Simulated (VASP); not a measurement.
The system is SnTe.

```xyz
2
Lattice="0.0000 3.6111 3.6111 3.6111 0.0000 3.6111 3.6111 3.6111 0.0000" Properties=species:S:1:pos:R:3 pbc="T T T"
Sn    0.0000    0.0000    0.0000
Te    1.8056    1.8056    1.8056
```

Base run:

| Property | Result |
| --- | --- |
| Program | VASP 6.6.1 |
| Functional | PBE0 |
| Potentials or basis | VASP PAW PBE potentials, release 64 (Sn_d, Te) |
| Cutoff | 400 eV |
| k mesh | 4 × 4 × 4 |
| Occupations | gaussian, width 0.01 eV |
| Spin | no spin polarisation |

Its results: band gap on the k mesh 0.99 eV (least direct gap 1.80 eV); pressure -0.8 GPa.

Question: The run is repeated on the same cell with these changes: functional from PBE0 to PBEsol; cutoff from 400 eV to 500 eV. What comes out?

Answer: Band gap on the k mesh 0.03 eV (least direct gap 0.76 eV); pressure -1.5 GPa.

Caveats: the PAW data sets were made with another functional, which shifts forces and pressure a little; spin-orbit coupling is left out, which moves the levels of the heavy elements; semilocal functionals underestimate gaps, and a narrow one can read as zero (at least some runs).

A k mesh can miss the band edges.

Wall times with 2 atoms in the input: PBEsol single point, 23 s; PBE0 single point, 15 min. They ran on one MPI rank of Intel Xeon 8259CL. Launch command: `mpirun -np 1 vasp_std > vasp.out`. The times give a sense of scale, and aren't a controlled comparison. The hosts were shared, so the times are rough.
